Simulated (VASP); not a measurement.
# MgO in VASP: a series of runs

The runs below take MgO through single point, with PBE+D3(BJ).

Program: VASP 6.6.1. These are calculated values, not measurements. Logs are shortened: lines on timing, memory, paths and dates and some standing lists are left out, and cuts for length are marked.

### 1 The cell of the first run

The cell holds a slab with vacuum, 4 atoms: a = 3.295 Å, b = 3.295 Å, c = 17.500 Å, α = 90.00°, β = 90.00°, γ = 120.00°.

### 2 Single point, PBE+D3(BJ) (layers slid over each other)

INCAR

```
SYSTEM = MgO
PREC     = Accurate       ! precision mode
ENCUT    = 520            ! plane-wave cutoff, eV
EDIFF    = 1E-6           ! SCF threshold, eV
ISMEAR   = 0              ! smearing method
SIGMA    = 0.05           ! smearing width, eV
LREAL    = .False.        ! projectors in reciprocal space
LASPH    = .True.         ! aspherical terms in the spheres
NELM     = 120            ! most SCF steps
ALGO     = Normal         ! electronic algorithm
ISIF     = 2              ! what is computed and relaxed
LWAVE    = .False.        ! write WAVECAR
LCHARG   = .True.         ! write CHGCAR
LDIPOL   = .True.       
IDIPOL   = 3            
DIPOL    = 0.5 0.5 0.383
GGA      = PE             ! functional
IVDW     = 12             ! dispersion correction
LELF     = .True.         ! ELF
LVHAR    = .True.       
LVACPOTAV= .True.       
NBANDS   = 16             ! bands
GGA_COMPAT= .False.      
NELMDL   = -8
```

KPOINTS

```
Automatic mesh
0
Gamma
  9 9 1
  0 0 0
```

POSCAR

```
MgO
1.0
    3.2945171172      0.0000000000      0.0000000000
   -1.6472585586      2.8531355167      0.0000000000
    0.0000000000      0.0000000000     17.5000000000
Mg O
2 2
Direct
    0.3333333333      0.6666666667      0.2571428571
    0.6666666667      0.8333333333      0.5085714286
    0.6666666667      0.3333333333      0.2571428571
    0.3333333333      1.1666666667      0.5085714286
```

Potentials or basis: VASP PAW PBE potentials, release 64 (Mg, O).

The run is started by

```bash
> cat potpaw_PBE.64/Mg/POTCAR potpaw_PBE.64/O/POTCAR > POTCAR
> mpirun -np 1 vasp_std > vasp.out
```

OUTCAR:

```text
SYSTEM = MgO
   PREC = Accurate
   ENCUT = 520
   EDIFF = 1E-6
   ISMEAR = 0
   LREAL = .False.
   LASPH = .True.
   NELM = 120
   ISIF = 2
   GGA = PE
   IVDW = 12
   NELMDL = -8
 IVDW          = 12

 ion  position               nearest neighbor table
   1  0.333  0.667  0.257-   3 1.90   3 1.90   3 1.90
   2  0.667  0.833  0.509-   4 1.90   4 1.90   4 1.90
   3  0.667  0.333  0.257-   1 1.90   1 1.90   1 1.90
   4  0.333  0.167  0.509-   2 1.90   2 1.90   2 1.90

  LATTYP: Found a hexagonal cell.
 ALAT       =     3.2945171172
 C/A-ratio  =     5.3118558433

  Lattice vectors:

 A1 = (   3.2945171172,   0.0000000000,   0.0000000000)
 A2 = (  -1.6472585586,   2.8531355167,   0.0000000000)
 A3 = (   0.0000000000,   0.0000000000,  17.5000000000)

Analysis of symmetry for initial positions (statically):
=====================================================================
 Subroutine PRICEL returns:
 Original cell was already a primitive cell.

 Routine SETGRP: Setting up the symmetry group for a
 hexagonal supercell.

 Subroutine GETGRP returns: Found  4 space group operations
 (whereof  2 operations were pure point group operations)
 out of a pool of 24 trial point group operations.

The static configuration has the point symmetry C_1h.
 The point group associated with its full space group is C_2h.

Analysis of symmetry for dynamics (positions and initial velocities):
=====================================================================
 Subroutine PRICEL returns:
 Original cell was already a primitive cell.

 Routine SETGRP: Setting up the symmetry group for a
 hexagonal supercell.

 Subroutine GETGRP returns: Found  4 space group operations
 (whereof  2 operations were pure point group operations)
 out of a pool of 24 trial point group operations.

The dynamic configuration has the point symmetry C_1h.
 The point group associated with its full space group is C_2h.

 Subroutine INISYM returns: Found  4 space group operations
 (whereof  2 operations are pure point group operations),
 and found     1 'primitive' translations

----------------------------------------------------------------------------------------

                                     Primitive cell

  volume of cell :     164.4948

  direct lattice vectors                    reciprocal lattice vectors
     3.294517117  0.000000000  0.000000000     0.303534620  0.175245794  0.000000000
    -1.647258559  2.853135517  0.000000000     0.000000000  0.350491589  0.000000000
     0.000000000  0.000000000 17.500000000     0.000000000  0.000000000  0.057142857

  length of vectors
     3.294517117  3.294517117 17.500000000     0.350491589  0.350491589  0.057142857

  position of ions in fractional coordinates (direct lattice)
     0.333333333  0.666666667  0.257142857
     0.666666667  0.833333333  0.508571429
     0.666666667  0.333333333  0.257142857
     0.333333333  0.166666667  0.508571429

  ion indices of the primitive-cell ions
   primitive index   ion index
                 1           1
                 2           2
                 3           3
                 4           4

----------------------------------------------------------------------------------------

 KPOINTS: Automatic mesh

Automatic generation of k-mesh.
 Grid dimensions read from file:
 generate k-points for:    9    9    1

 Generating k-lattice:

  Cartesian coordinates                     Fractional coordinates (reciprocal lattice)
     0.033726069  0.019471755  0.000000000     0.111111111  0.000000000  0.000000000
     0.000000000  0.038943510  0.000000000     0.000000000  0.111111111  0.000000000
     0.000000000  0.000000000  0.057142857     0.000000000  0.000000000  1.000000000

  Length of vectors
     0.038943510  0.038943510  0.057142857

  Shift w.r.t. Gamma in fractional coordinates (k-lattice)
     0.000000000  0.000000000  0.000000000

 Subroutine IBZKPT returns following result:
 ===========================================

 Found     25 irreducible k-points:

 Following reciprocal coordinates:
            Coordinates               Weight
  0.000000  0.000000  0.000000      1.000000
  0.111111  0.000000  0.000000      2.000000
  0.000000  0.111111  0.000000      4.000000
  0.222222  0.000000  0.000000      2.000000
  0.000000  0.222222  0.000000      4.000000
  0.333333  0.000000  0.000000      2.000000
[... 16 lines left out ...]
 -0.222222 -0.444444  0.000000      4.000000
  0.444444  0.333333  0.000000      4.000000
   k-points           NKPTS =     25   k-points in BZ     NKDIM =     25   number of bands    NBANDS=     16
   number of dos      NEDOS =    301   number of ions     NIONS =      4
   total plane-waves  NPLWV = 109760
   dimension x,y,z NGX =    28 NGY =   28 NGZ =  140
   dimension x,y,z NGXF=    56 NGYF=   56 NGZF=  280
   ions per type =               2   2
   NGX,Y,Z   is equivalent  to a cutoff of  14.13, 14.13, 13.30 a.u.
   NGXF,Y,Z  is equivalent  to a cutoff of  28.26, 28.26, 26.60 a.u.
 SYSTEM =  MgO
   PREC   = accura    normal or accurate (medium, high low for compatibility)
   ISTART =      0    job   : 0-new  1-cont  2-samecut
   ICHARG =      2    charge: 1-file 2-atom 10-const
   ISPIN  =      1    spin polarized calculation?
   LNONCOLLINEAR =      F non collinear calculations
   LSORBIT =      F    spin-orbit coupling
   LASPH  =      T    aspherical Exc in radial PAW
   ENCUT  =  520.0 eV  38.22 Ry    6.18 a.u.   6.13  6.13 32.54*2*pi/ulx,y,z
   NELM   =    120;   NELMIN=  2; NELMDL= -8     # of ELM steps
   EDIFF  = 0.1E-05   stopping-criterion for ELM
   LREAL  =      F    real-space projection
   EDIFFG = 0.1E-04   stopping-criterion for IOM
   NSW    =      0    number of steps for IOM
   IBRION =     -1    ionic relax: 0-MD 1-quasi-New 2-CG
   NFREE  =      0    steps in history (QN), initial steepest desc. (CG)
   ISIF   =      2    stress and relaxation
   ISYM   =      2    0-nonsym 1-usesym 2-fastsym
   POTIM  = 0.5000    time-step for ionic-motion
   TEBEG  =    0.0;   TEEND  =   0.0 temperature during run
   PSTRESS=    0.0 pullay stress
   NELECT =      16.0000    total number of electrons
   NUPDOWN=      -1.0000    fix difference up-down
   EMIN   =  10.00;   EMAX   =-10.00  energy-range for DOS
   EFERMI =   0.00;   METHOD = LEGACY
   ISMEAR =     0;   SIGMA  =   0.05  broadening in eV -4-tet -1-fermi 0-gaus
   EFERMI_NEDOS =   21; number of points for ismear=-14 and -15
   IALGO  =     38    algorithm
   IMIX   =      4    mixing-type and parameters
     AMIX     =   0.40;   BMIX     =  1.00
     AMIX_MAG =   1.60;   BMIX_MAG =  1.00
  volume/ion in A,a.u.               =      41.12       277.52
  Fermi-wavevector in a.u.,A,eV,Ry     =   0.752889  1.422753  7.712344  0.566841
  Thomas-Fermi vector in A             =   1.850203
   LORBIT       =      0    0 simple, 1 ext, 2 COOP (PROOUT), +10 PAW based schemes
   GGA     = PE    functional components
   LHFCALC =     F    Hartree Fock is set to
   AEXX    =    0.0000 exact exchange contribution
   IVDW    =    12    specifies the selected vdW correction
   LEPSILON=     F    determine dielectric tensor
   LRPA    =     F    only Hartree local field effects (RPA)
 non-spin polarized calculation
 Gauss-broadening in eV      SIGMA  =   0.05
  energy-cutoff  :      520.00
  volume of cell :      164.49
 maximum number of plane-waves:      4470
 NGX is ok and might be reduce to    28
   NGX = 13   NGY = 13   NGZ = 65

 dipolmoment           0.000000      0.000000     -0.000001 electrons x Angstroem

 number of electron      15.9999997 magnetization

 dipolmoment           0.000000      0.000000      0.000001 electrons x Angstroem

 Free energy of the ion-electron system (eV)
  ---------------------------------------------------
  ext. energy  EPLUGINS =         0.00000000
  ---------------------------------------------------
  free energy    TOTEN  =       -21.96855402 eV

  energy without entropy =      -21.96855402  energy(sigma->0) =      -21.96855402

 E-fermi :  -3.3646     XC(G=0):  -3.8664

 val. band max:       -3.6225312381   @ k =   0.3333   0.3333   0.0000
 cond. band min:      -0.6421577173   @ k =   0.0000   0.0000   0.0000
 fundamental gap:      2.9803735208
 Fermi energy:        -3.3646153685

 k-point     1 :       0.0000    0.0000    0.0000
  band No.  band energies     occupation
      1     -19.0128      2.00000
      2     -19.0047      2.00000
      3      -4.7971      2.00000
      4      -4.4499      2.00000
      5      -3.9899      2.00000
      6      -3.9876      2.00000
[... 8 lines left out ...]
     15       4.9066      0.00000
     16       7.6429      0.00000

 k-point     2 :       0.1111    0.0000    0.0000
  band No.  band energies     occupation
      1     -18.9664      2.00000
      2     -18.9588      2.00000
      3      -4.7021      2.00000
      4      -4.3897      2.00000
      5      -4.3160      2.00000
      6      -4.2811      2.00000
[... 8 lines left out ...]
     15       5.1429      0.00000
     16       7.8299      0.00000

 k-point     3 :       0.0000    0.1111    0.0000
  band No.  band energies     occupation
      1     -18.9664      2.00000
      2     -18.9588      2.00000
      3      -4.7021      2.00000
      4      -4.3885      2.00000
      5      -4.3197      2.00000
      6      -4.2814      2.00000
[... 8 lines left out ...]
     15       5.1417      0.00000
     16       7.8402      0.00000

 k-point     4 :       0.2222    0.0000    0.0000
  band No.  band energies     occupation
      1     -18.8466      2.00000
      2     -18.8403      2.00000
      3      -4.9970      2.00000
      4      -4.9595      2.00000
      5      -4.4252      2.00000
      6      -4.1584      2.00000
[... 8 lines left out ...]
     15       5.7894      0.00000
     16       7.8105      0.00000

 k-point     5 :       0.0000    0.2222    0.0000
  band No.  band energies     occupation
      1     -18.8467      2.00000
      2     -18.8401      2.00000
      3      -5.0029      2.00000
      4      -4.9570      2.00000
      5      -4.4260      2.00000
      6      -4.1573      2.00000
[... 8 lines left out ...]
     15       5.7765      0.00000
     16       7.9616      0.00000

 k-point     6 :       0.3333    0.0000    0.0000
  band No.  band energies     occupation
      1     -18.7059      2.00000
      2     -18.7014      2.00000
      3      -5.6004      2.00000
      4      -5.5681      2.00000
      5      -4.1647      2.00000
      6      -4.1575      2.00000
[... 8 lines left out ...]
     15       6.4498      0.00000
     16       6.6845      0.00000
[... 267 lines left out ...]
 k-point    21 :      -0.2222    0.4444    0.0000
  band No.  band energies     occupation
      1     -18.6442      2.00000
      2     -18.6397      2.00000
      3      -5.5922      2.00000
      4      -5.5488      2.00000
      5      -4.5350      2.00000
      6      -4.5294      2.00000
[... 8 lines left out ...]
     15       6.6931      0.00000
     16       6.7629      0.00000

 k-point    22 :       0.3333    0.2222    0.0000
  band No.  band energies     occupation
      1     -18.5718      2.00000
      2     -18.5690      2.00000
      3      -5.6600      2.00000
      4      -5.6348      2.00000
      5      -4.8112      2.00000
      6      -4.7890      2.00000
[... 8 lines left out ...]
     15       6.3684      0.00000
     16       6.6534      0.00000

 k-point    23 :      -0.2222   -0.4444    0.0000
  band No.  band energies     occupation
      1     -18.5721      2.00000
      2     -18.5686      2.00000
      3      -5.6690      2.00000
      4      -5.6310      2.00000
      5      -4.8041      2.00000
      6      -4.7921      2.00000
[... 8 lines left out ...]
     15       6.5169      0.00000
     16       6.7792      0.00000

 k-point    24 :       0.4444    0.3333    0.0000
  band No.  band energies     occupation
      1     -18.5720      2.00000
      2     -18.5687      2.00000
      3      -5.6676      2.00000
      4      -5.6301      2.00000
      5      -4.8082      2.00000
      6      -4.7898      2.00000
[... 8 lines left out ...]
     15       6.4641      0.00000
     16       6.6439      0.00000

 [... further k-points ...]

------------------------ aborting loop because EDIFF is reached ----------------------------------------

 Edisp (eV)   -0.40347

 E8    (eV) :    -0.1618

  FORCE on cell =-STRESS in cart. coord.  units (eV):
  Direction    XX          YY          ZZ          XY          YZ          ZX
  --------------------------------------------------------------------------------------
  -------------------------------------------------------------------------------------
  Total      -0.13493    -0.18085    -0.32372     0.03977     0.00371     0.00643
  in kB      -1.31419    -1.76144    -3.15302     0.38733     0.03618     0.06267
  external pressure =       -2.08 kB  Pullay stress =        0.00 kB

 VOLUME and BASIS-vectors are now :
 -----------------------------------------------------------------------------
  energy-cutoff  :      520.00
  volume of cell :      164.49
      direct lattice vectors                 reciprocal lattice vectors
     3.294517117  0.000000000  0.000000000     0.303534620  0.175245794  0.000000000
    -1.647258559  2.853135517  0.000000000     0.000000000  0.350491589  0.000000000
     0.000000000  0.000000000 17.500000000     0.000000000  0.000000000  0.057142857

 POSITION                                       TOTAL-FORCE (eV/Angst)
 -----------------------------------------------------------------------------------
     -0.00000      1.90209      4.50000        -0.006579     -0.003798      0.061302
      0.82363      2.37761      8.90000         0.006579      0.003798     -0.061302
      1.64726      0.95105      4.50000         0.005151      0.002974      0.000955
      0.82363      0.47552      8.90000        -0.005151     -0.002974     -0.000955
 -----------------------------------------------------------------------------------
    total drift:                               -0.000000      0.000000     -0.000005

  FREE ENERGIE OF THE ION-ELECTRON SYSTEM (eV)
  ---------------------------------------------------
  free  energy   TOTEN  =       -22.3720222778 eV

  energy  without entropy=      -22.3720222778  energy(sigma->0) =      -22.37202228

 vacuum level on the upper side and lower side of the slab         1.882         1.882
```

Run time: 2.7 min. Hardware: 1 thread of Intel Xeon 8481C, shared host; peak memory 0.34 GiB.

Results:

| Property | Result |
| --- | --- |
| Free energy | -22.3720 eV |
| Largest force | 0.062 eV/Å |
| Band gap on the k mesh | 2.98 eV (least direct gap 3.34 eV) |
| Dispersion energy per atom | -0.101 eV |

Forces on the atoms (eV/Å):
```
Mg  -0.007 -0.004  0.061
Mg   0.007  0.004 -0.061
O    0.005  0.003  0.001
O   -0.005 -0.003 -0.001
```

Levels at points of the mesh, in eV from the valence-band top:
```tsv
k point	band 4	band 5	band 6	band 7	band 8	band 9	band 10	band 11	band 12	band 13
(0.00, 0.00, 0.00)	-0.83	-0.37	-0.37	-0.36	-0.36	2.98	3.96	5.06	6.24	6.28
```

Caveat: the cell differs from its parent crystal (layers slid over each other).

(Part 1 of 2 ends here.)
